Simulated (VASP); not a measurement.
Set up this calculation in VASP 6.6.1, as the native input.

| Quantity | Value |
| --- | --- |
| Task | single point |
| Functional | revPBE |
| Potentials or basis | VASP PAW PBE potentials, release 64 (Te) |
| Cutoff | 500 eV |
| k mesh | 8 × 8 × 11 |
| Occupations | fermi-dirac, width 0.1 eV |
| Spin | no spin polarisation |
| Dipole correction | no |
| Further INCAR settings | ALGO = Normal; EDIFF = 1e-06; NBANDS = 16 |

The structure of Te lies in POSCAR:

```
Te
1.0
    5.8017192239      0.0000000000      0.0000000000
   -2.9008596119      5.0244362335      0.0000000000
    0.0000000000      0.0000000000      3.4113155332
Te
3
Direct
    0.0000000000      0.0000000000      0.0000000000
    0.3333333333      0.6666666667      0.5000000000
    0.6666666667      0.3333333333      0.5000000000
```

This isn't the form of Te at room conditions, which is trigonal, of chains.

One way to write it, as run:

INCAR

```
PREC = Accurate
ENCUT = 500
EDIFF = 1E-6
ISMEAR = -1
SIGMA = 0.1
LREAL = False
LASPH = True
NELM = 120
ALGO = Normal
ISIF = 2
LWAVE = False
LCHARG = True
GGA = RE
LELF = True
LVHAR = True
NBANDS = 16
GGA_COMPAT = False
```

KPOINTS

```
regular mesh
0
Gamma
  8 8 11
```

Potentials or basis: VASP PAW PBE potentials, release 64 (Te).

Run with:

```sh
$ cat potpaw_PBE.64/Te/POTCAR > POTCAR
$ mpirun -np 1 vasp_std > vasp.out
```

It gave:

The pressure is -4.3 GPa. The band gap on the k mesh is zero (bands 9 and 10 overlap by 4.00 eV).

Caveat: the cell stands under tension; the PAW data sets were made with another functional, which shifts forces and pressure a little; spin-orbit coupling is left out, which moves the levels of the heavy elements.

It took 92 s on 1 thread of Intel(R) Xeon(R) 6975P-C (Granite Rapids) (shared host), peak memory 0.24 GiB.
